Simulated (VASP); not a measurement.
# Rh (P6_3/mmc) in VASP: further runs

Runs on Rh. Level: r2SCAN. Tasks: single point.

Program: VASP 6.6.1. These are calculated values, not measurements. Logs are shortened: lines on timing, memory, paths and dates and some standing lists are left out, and cuts for length are marked.

## 1. The cell of the first run

It takes space group P6_3/mmc (No. 194, hexagonal). The conventional cell has a = 2.942 Å, b = 2.942 Å, c = 3.816 Å, α = 90.00°, β = 90.00°, γ = 120.00°. Rh (site symmetry -6m2) has 12 Rh at 2.55 to 2.94 Å within 3.4 Å.

This isn't the form of Rh at room conditions, which is fcc.

## 2. Single point, r2SCAN

Input file POSCAR:

```
Rh
1.0
    2.9418579932      0.0000000000      0.0000000000
   -1.4709289966      2.5477237564      0.0000000000
    0.0000000000      0.0000000000      3.8163561304
Rh
2
Direct
    0.6666666667      0.3333333333      0.7500000000
    0.3333333333      0.6666666667      0.2500000000
```

Input file INCAR.step1:

```
SYSTEM = Rh
PREC = Accurate ; ENCUT = 520
ISMEAR = 0 ; SIGMA = 0.15
LREAL = .False. ; LASPH = .True.
NELM = 100 ; NBANDS = 22
GGA = PE ; ALGO = Normal
EDIFF = 1E-4 ; LWAVE = .True.
LCHARG = .False.
```

Input file INCAR.step2:

```
SYSTEM = Rh
PREC = Accurate ; ENCUT = 520
EDIFF = 1E-7 ; ISMEAR = 0
SIGMA = 0.15 ; LREAL = .False.
LASPH = .True. ; NELM = 100
ALGO = Normal ; ISIF = 2
LWAVE = .False. ; LCHARG = .False.
METAGGA = R2SCAN ; LMIXTAU = .True.
NBANDS = 22 ; ISTART = 1
```

Input file KPOINTS:

```
regular mesh
0
Gamma
  24 24 12
  0 0 0
```

Potentials or basis: VASP PAW PBE potentials, release 64 (Rh_pv).

On the command line:

```console
cat potpaw_PBE.64/Rh_pv/POTCAR > POTCAR
cp INCAR.step1 INCAR
mpirun -np 1 vasp_std > vasp.out
cp INCAR.step2 INCAR
mpirun -np 1 vasp_std > vasp.out
```

OUTCAR:

```text
SYSTEM = Rh
   PREC = Accurate
   ENCUT = 520
   EDIFF = 1E-7
   ISMEAR = 0
   LREAL = .False.
   LASPH = .True.
   NELM = 100
   ISIF = 2
   METAGGA = R2SCAN
   ISTART = 1

 ion  position               nearest neighbor table
   1  0.667  0.333  0.750-   2 2.55   2 2.55   2 2.55   2 2.55   2 2.55   2 2.55
   2  0.333  0.667  0.250-   1 2.55   1 2.55   1 2.55   1 2.55   1 2.55   1 2.55

  LATTYP: Found a hexagonal cell.
 ALAT       =     2.9418579932
 C/A-ratio  =     1.2972604861

  Lattice vectors:

 A1 = (   2.9418579932,   0.0000000000,   0.0000000000)
 A2 = (  -1.4709289966,   2.5477237564,   0.0000000000)
 A3 = (   0.0000000000,   0.0000000000,   3.8163561304)

Analysis of symmetry for initial positions (statically):
=====================================================================
 Subroutine PRICEL returns:
 Original cell was already a primitive cell.

 Routine SETGRP: Setting up the symmetry group for a
 hexagonal supercell.

 Subroutine GETGRP returns: Found 24 space group operations
 (whereof 12 operations were pure point group operations)
 out of a pool of 24 trial point group operations.

The static configuration has the point symmetry D_3d.
 The point group associated with its full space group is D_6h.

Analysis of symmetry for dynamics (positions and initial velocities):
=====================================================================
 Subroutine PRICEL returns:
 Original cell was already a primitive cell.

 Routine SETGRP: Setting up the symmetry group for a
 hexagonal supercell.

 Subroutine GETGRP returns: Found 24 space group operations
 (whereof 12 operations were pure point group operations)
 out of a pool of 24 trial point group operations.

The dynamic configuration has the point symmetry D_3d.
 The point group associated with its full space group is D_6h.

 Subroutine INISYM returns: Found 24 space group operations
 (whereof 12 operations are pure point group operations),
 and found     1 'primitive' translations

----------------------------------------------------------------------------------------

                                     Primitive cell

  volume of cell :      28.6037

  direct lattice vectors                    reciprocal lattice vectors
     2.941857993  0.000000000  0.000000000     0.339921234  0.196253616  0.000000000
    -1.470928997  2.547723756  0.000000000     0.000000000  0.392507232  0.000000000
     0.000000000  0.000000000  3.816356130     0.000000000  0.000000000  0.262030053

  length of vectors
     2.941857993  2.941857993  3.816356130     0.392507232  0.392507232  0.262030053

  position of ions in fractional coordinates (direct lattice)
     0.666666667  0.333333333  0.750000000
     0.333333333  0.666666667  0.250000000

  ion indices of the primitive-cell ions
   primitive index   ion index
                 1           1
                 2           2

----------------------------------------------------------------------------------------

 KPOINTS: regular mesh

Automatic generation of k-mesh.
 Grid dimensions read from file:
 generate k-points for:   24   24   12

 Generating k-lattice:

  Cartesian coordinates                     Fractional coordinates (reciprocal lattice)
     0.014163385  0.008177234  0.000000000     0.041666667 -0.000000000  0.000000000
     0.000000000  0.016354468  0.000000000     0.000000000  0.041666667  0.000000000
     0.000000000  0.000000000  0.021835838     0.000000000  0.000000000  0.083333333

  Length of vectors
     0.016354468  0.016354468  0.021835838

  Shift w.r.t. Gamma in fractional coordinates (k-lattice)
     0.000000000  0.000000000  0.000000000

 Subroutine IBZKPT returns following result:
 ===========================================

 Found    427 irreducible k-points:

 Following reciprocal coordinates:
            Coordinates               Weight
  0.000000  0.000000  0.000000      1.000000
  0.041667 -0.000000  0.000000      6.000000
  0.083333 -0.000000  0.000000      6.000000
  0.125000  0.000000  0.000000      6.000000
  0.166667 -0.000000  0.000000      6.000000
  0.208333 -0.000000  0.000000      6.000000
[... 16 lines left out ...]
  0.416667  0.041667  0.000000     12.000000
  0.458333  0.041667  0.000000     12.000000
 [... further k-points ...]
   k-points           NKPTS =    427   k-points in BZ     NKDIM =    427   number of bands    NBANDS=     22
   number of dos      NEDOS =    301   number of ions     NIONS =      2
   total plane-waves  NPLWV =  16128
   dimension x,y,z NGX =    24 NGY =   24 NGZ =   28
   dimension x,y,z NGXF=    48 NGYF=   48 NGZF=   56
   ions per type =               2
   NGX,Y,Z   is equivalent  to a cutoff of  13.56, 13.56, 12.20 a.u.
   NGXF,Y,Z  is equivalent  to a cutoff of  27.13, 27.13, 24.39 a.u.
 SYSTEM =  Rh
   PREC   = accura    normal or accurate (medium, high low for compatibility)
   ISTART =      1    job   : 0-new  1-cont  2-samecut
   ICHARG =      0    charge: 1-file 2-atom 10-const
   ISPIN  =      1    spin polarized calculation?
   LNONCOLLINEAR =      F non collinear calculations
   LSORBIT =      F    spin-orbit coupling
   LASPH  =      T    aspherical Exc in radial PAW
   ENCUT  =  520.0 eV  38.22 Ry    6.18 a.u.   5.47  5.47  7.10*2*pi/ulx,y,z
   NELM   =    100;   NELMIN=  2; NELMDL=  0     # of ELM steps
   EDIFF  = 0.1E-06   stopping-criterion for ELM
   LREAL  =      F    real-space projection
   EDIFFG = 0.1E-05   stopping-criterion for IOM
   NSW    =      0    number of steps for IOM
   IBRION =     -1    ionic relax: 0-MD 1-quasi-New 2-CG
   NFREE  =      0    steps in history (QN), initial steepest desc. (CG)
   ISIF   =      2    stress and relaxation
   ISYM   =      2    0-nonsym 1-usesym 2-fastsym
   POTIM  = 0.5000    time-step for ionic-motion
   TEBEG  =    0.0;   TEEND  =   0.0 temperature during run
   PSTRESS=    0.0 pullay stress
   NELECT =      30.0000    total number of electrons
   NUPDOWN=      -1.0000    fix difference up-down
   EMIN   =  10.00;   EMAX   =-10.00  energy-range for DOS
   EFERMI =   0.00;   METHOD = LEGACY
   ISMEAR =     0;   SIGMA  =   0.15  broadening in eV -4-tet -1-fermi 0-gaus
   EFERMI_NEDOS =   21; number of points for ismear=-14 and -15
   IALGO  =     38    algorithm
   IMIX   =      4    mixing-type and parameters
     AMIX     =   0.40;   BMIX     =  1.00
     AMIX_MAG =   1.60;   BMIX_MAG =  1.00
  volume/ion in A,a.u.               =      14.30        96.51
  Fermi-wavevector in a.u.,A,eV,Ry     =   1.663314  3.143208 37.642066  2.766614
  Thomas-Fermi vector in A             =   2.750053
   LORBIT       =      0    0 simple, 1 ext, 2 COOP (PROOUT), +10 PAW based schemes
   METAGGA = R2SCAN    functional components
   LHFCALC =     F    Hartree Fock is set to
   AEXX    =    0.0000 exact exchange contribution
   IVDW    =     0    specifies the selected vdW correction
   LEPSILON=     F    determine dielectric tensor
   LRPA    =     F    only Hartree local field effects (RPA)
 non-spin polarized calculation
 Gauss-broadening in eV      SIGMA  =   0.15
  energy-cutoff  :      520.00
  volume of cell :       28.60
 maximum number of plane-waves:       818
 NGX is ok and might be reduce to    24

 number of electron      30.0000004 magnetization

 Free energy of the ion-electron system (eV)
  ---------------------------------------------------
  ext. energy  EPLUGINS =         0.00000000
  ---------------------------------------------------
  free energy    TOTEN  =       -47.63649347 eV

  energy without entropy =      -47.58678774  energy(sigma->0) =      -47.61164061

 E-fermi :  11.0951     XC(G=0): -14.8345

 val. band max:       11.0945020445   @ k =   0.1250   0.0417   0.4167
 cond. band min:      11.0961757894   @ k =   0.3333   0.1250   0.0000
 fundamental gap:      0.0016737449
 Fermi energy:        11.0951435877

 k-point     1 :       0.0000    0.0000    0.0000
  band No.  band energies     occupation
      1     -37.5920      2.00000
      2     -36.8929      2.00000
      3     -36.8929      2.00000
      4     -36.6043      2.00000
      5     -36.6043      2.00000
      6     -36.5547      2.00000
[... 14 lines left out ...]
     21      28.7036      0.00000
     22      28.7040      0.00000

 k-point     2 :       0.0417   -0.0000    0.0000
  band No.  band energies     occupation
      1     -37.5877      2.00000
      2     -36.8964      2.00000
      3     -36.8953      2.00000
      4     -36.6090      2.00000
      5     -36.6039      2.00000
      6     -36.5583      2.00000
[... 14 lines left out ...]
     21      28.7035      0.00000
     22      28.7040      0.00000

 k-point     3 :       0.0833   -0.0000    0.0000
  band No.  band energies     occupation
      1     -37.5750      2.00000
      2     -36.9068      2.00000
      3     -36.9023      2.00000
      4     -36.6229      2.00000
      5     -36.6028      2.00000
      6     -36.5691      2.00000
[... 14 lines left out ...]
     21      28.7031      0.00000
     22      28.7039      0.00000

 k-point     4 :       0.1250    0.0000    0.0000
  band No.  band energies     occupation
      1     -37.5541      2.00000
      2     -36.9233      2.00000
      3     -36.9131      2.00000
      4     -36.6448      2.00000
      5     -36.6012      2.00000
      6     -36.5869      2.00000
[... 14 lines left out ...]
     21      28.7023      0.00000
     22      28.8097      0.00000

 k-point     5 :       0.1667   -0.0000    0.0000
  band No.  band energies     occupation
      1     -37.5257      2.00000
      2     -36.9450      2.00000
      3     -36.9268      2.00000
      4     -36.6731      2.00000
      5     -36.6113      2.00000
      6     -36.5996      2.00000
[... 417 lines left out ...]
 k-point    22 :       0.3750    0.0417    0.0000
  band No.  band energies     occupation
      1     -37.2857      2.00000
      2     -37.0869      2.00000
      3     -37.0050      2.00000
      4     -36.8412      2.00000
      5     -36.8259      2.00000
      6     -36.5982      2.00000
[... 14 lines left out ...]
     21      23.1313      0.00000
     22      27.9072      0.00000

 k-point    23 :       0.4167    0.0417    0.0000
  band No.  band energies     occupation
      1     -37.2477      2.00000
      2     -37.1019      2.00000
      3     -37.0114      2.00000
      4     -36.8612      2.00000
      5     -36.8577      2.00000
      6     -36.5984      2.00000
[... 14 lines left out ...]
     21      23.9108      0.00000
     22      27.4685      0.00000

 k-point    24 :       0.4583    0.0417    0.0000
  band No.  band energies     occupation
      1     -37.2251      2.00000
      2     -37.1097      2.00000
      3     -37.0146      2.00000
      4     -36.8826      2.00000
      5     -36.8662      2.00000
      6     -36.5985      2.00000
[... 14 lines left out ...]
     21      24.4514      0.00000
     22      27.1632      0.00000

 [... further k-points ...]
[... 5 lines left out ...]
  --------------------------------------------------------------------------------------
  -------------------------------------------------------------------------------------
  Total       -1.5223074     -1.5223074      4.9234626      0.0000000      0.0000000      0.0000000
  in kB      -85.2687720    -85.2687720    275.7771561      0.0000000      0.0000000      0.0000000
  external PRESSURE =      35.0798707 kB  Pullay stress =       0.0000000 kB

 VOLUME and BASIS-vectors are now :
 -----------------------------------------------------------------------------
  energy-cutoff  :      520.00
  volume of cell :       28.60
      direct lattice vectors                 reciprocal lattice vectors
     2.941857993  0.000000000  0.000000000     0.339921234  0.196253616  0.000000000
    -1.470928997  2.547723756  0.000000000     0.000000000  0.392507232  0.000000000
     0.000000000  0.000000000  3.816356130     0.000000000  0.000000000  0.262030053

 POSITION                                       TOTAL-FORCE (eV/Angst)
 -----------------------------------------------------------------------------------
      1.47093      0.84924      2.86227        -0.000000      0.000000      0.000000
     -0.00000      1.69848      0.95409         0.000000     -0.000000      0.000000
 -----------------------------------------------------------------------------------
    total drift:                               -0.000000      0.000000     -0.000000

  FREE ENERGIE OF THE ION-ELECTRON SYSTEM (eV)
  ---------------------------------------------------
  free  energy   TOTEN  =       -47.6364934736 eV

  energy  without entropy=      -47.5867877417  energy(sigma->0) =      -47.61164061
```

Run time: 5.8 min. Hardware: 1 thread of Intel Xeon 6975P-C (Granite Rapids), shared host; peak memory 0.32 GiB.

Results:

```yaml
Free_energy: -47.6365 eV
Pressure: 3.5 GPa
Band_gap_on_the_k_mesh: zero (bands 15 and 16 overlap by 1.24 eV)
```

Caveat: the stress differs along the axes, from -9 to 28 GPa; the PAW data sets were made with another functional, which shifts forces and pressure a little.

## 3. Single point, r2SCAN

Input file POSCAR:

```
Rh
1.0
    2.5022877505      0.0000000000      0.0000000000
   -1.2511438752      2.1670447595      0.0000000000
    0.0000000000      0.0000000000      5.2749434135
Rh
2
Direct
    0.6666666667      0.3333333333      0.7500000000
    0.3333333333      0.6666666667      0.2500000000
```

Input file INCAR.step1:

```
SYSTEM = Rh
  PREC = Accurate
  ENCUT = 520
  ISMEAR = 0
  SIGMA = 0.15
  LREAL = .FALSE.
  LASPH = .TRUE.
  NELM = 80
  NBANDS = 22
  GGA = PE
  ALGO = Normal
  EDIFF = 1E-4
  LWAVE = .TRUE.
  LCHARG = .FALSE.
```

Input file INCAR.step2:

```
SYSTEM = Rh
  PREC = Accurate
  ENCUT = 520
  EDIFF = 1E-6
  ISMEAR = 0
  SIGMA = 0.15
  LREAL = .FALSE.
  LASPH = .TRUE.
  NELM = 80
  ALGO = Normal
  ISIF = 2
  LWAVE = .FALSE.
  LCHARG = .FALSE.
  METAGGA = R2SCAN
  LMIXTAU = .TRUE.
  NBANDS = 22
  ISTART = 1
```

Input file KPOINTS:

```
regular mesh
0
G
  24 24 12
  0 0 0
```

Potentials or basis: VASP PAW PBE potentials, release 64 (Rh_pv).

On the command line:

```console
cat potpaw_PBE.64/Rh_pv/POTCAR > POTCAR
cp INCAR.step1 INCAR
mpirun -np 1 vasp_std > vasp.out
cp INCAR.step2 INCAR
mpirun -np 1 vasp_std > vasp.out
```

It took 6.9 min on 1 thread of Intel Xeon 6975P-C (Granite Rapids), shared host; peak memory 0.31 GiB.

The run converged. Its results:

```
Free energy            : -47.0794 eV
Pressure               : 13.8 GPa
Band gap on the k mesh : zero (bands 15 and 16 overlap by 2.71 eV)
```

Stress tensor (GPa, compression positive):
```
 37.69   0.00   0.00
  0.00  37.69   0.00
  0.00   0.00 -33.85
```

Levels at points of the mesh, in eV from the Fermi level:
```
           k point  band 13  band 14  band 15  band 16  band 17  band 18
(0.00, 0.00, 0.00)    -2.87    -0.92    -0.11    -0.11     0.54     0.54
(0.50, 0.00, 0.00)    -0.88     0.10     1.87     1.92     3.80     5.90
(0.00, 0.00, 0.50)    -2.96    -2.96     0.24     0.24     0.24     0.24
(0.50, 0.00, 0.50)    -0.24    -0.24     1.90     1.90     3.43     3.43
```

Caveat: the stress differs along the axes, from -34 to 38 GPa; the PAW data sets were made with another functional, which shifts forces and pressure a little.
